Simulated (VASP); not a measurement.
# SbTePd: single point with PBEsol

The system is SbTePd.

```
Pd Sb Te
1.0
     6.63295    0.00000    0.00000
     0.00000    6.63295    0.00000
     0.00000    0.00000    6.63295
Pd Sb Te
4 4 4
Direct
  0.99410 0.98017 0.99212
  0.51261 0.00460 0.49658
  0.51765 0.51355 0.00469
  0.99524 0.50777 0.51355
  0.61806 0.61679 0.60810
  0.88046 0.37824 0.12438
  0.11850 0.87475 0.38071
  0.36318 0.11726 0.86721
  0.38377 0.37423 0.38613
  0.13674 0.62844 0.88743
  0.87772 0.12150 0.60941
  0.60431 0.88312 0.12995
```

| Item | Value |
| --- | --- |
| Program | VASP 6.6.1 |
| Task | single point |
| Functional | PBEsol |
| Potentials or basis | VASP PAW PBE potentials, release 64 (Pd, Sb, Te) |
| Cutoff | 400 eV |
| k mesh | 2 × 2 × 2 |
| Occupations | fermi-dirac, width 0.05 eV |
| Spin | no spin polarisation |

```yaml
Pressure: -2.6 GPa
Largest_force: 2.191 eV/Å
Band_gap_on_the_k_mesh: zero (bands 42 and 43 overlap by 1.22 eV)
```

Forces on the atoms (eV/Å):
```
Pd  -0.127  0.931  0.470
Pd  -0.724 -0.417  0.452
Pd  -0.322 -0.615 -0.197
Pd   0.223 -0.108 -0.435
Sb   1.089  1.201  1.474
Sb  -0.269 -0.505  0.326
Sb   0.733 -0.659 -0.876
Sb  -0.124  0.716 -0.230
Te  -1.209 -0.753 -1.252
Te   0.188 -0.254 -0.579
Te  -0.426  0.729  1.116
Te   0.966 -0.268 -0.269
```

Stress tensor (GPa, compression positive):
```
-2.54  0.11  0.13
 0.11 -1.93  1.11
 0.13  1.11 -3.29
```

Levels at points of the mesh, in eV from the Fermi level:
| k point | band 40 | band 41 | band 42 | band 43 | band 44 | band 45 |
| --- | --- | --- | --- | --- | --- | --- |
| (0.00, 0.00, 0.00) | -1.36 | -1.19 | -1.17 | -1.11 | 0.52 | 1.41 |
| (0.50, 0.00, 0.00) | -1.68 | -0.54 | -0.42 | 0.14 | 0.34 | 0.94 |
| (0.00, 0.50, 0.00) | -1.62 | -0.50 | -0.41 | 0.12 | 0.32 | 0.85 |
| (0.00, 0.00, 0.50) | -1.57 | -0.50 | -0.43 | 0.15 | 0.25 | 0.84 |
| (0.50, 0.50, 0.00) | -1.31 | -0.03 | 0.01 | 0.17 | 0.38 | 0.40 |
| (0.00, 0.50, 0.50) | -1.34 | -0.06 | 0.11 | 0.13 | 0.33 | 0.46 |
| (0.50, 0.00, 0.50) | -1.26 | -0.03 | 0.11 | 0.21 | 0.29 | 0.50 |
| (0.50, 0.50, 0.50) | -1.43 | -1.25 | -1.21 | -1.09 | -1.00 | 0.81 |

Wall time 4 min on 1 thread of Intel Xeon 8481C, on a shared host, peak memory 0.35 GiB.

Caveat: the k points lie up to 0.47 Å⁻¹ apart, too coarse for converged energies and pressures of a metal; the PAW data sets were made with another functional, which shifts forces and pressure a little; spin-orbit coupling is left out, which moves the levels of the heavy elements.
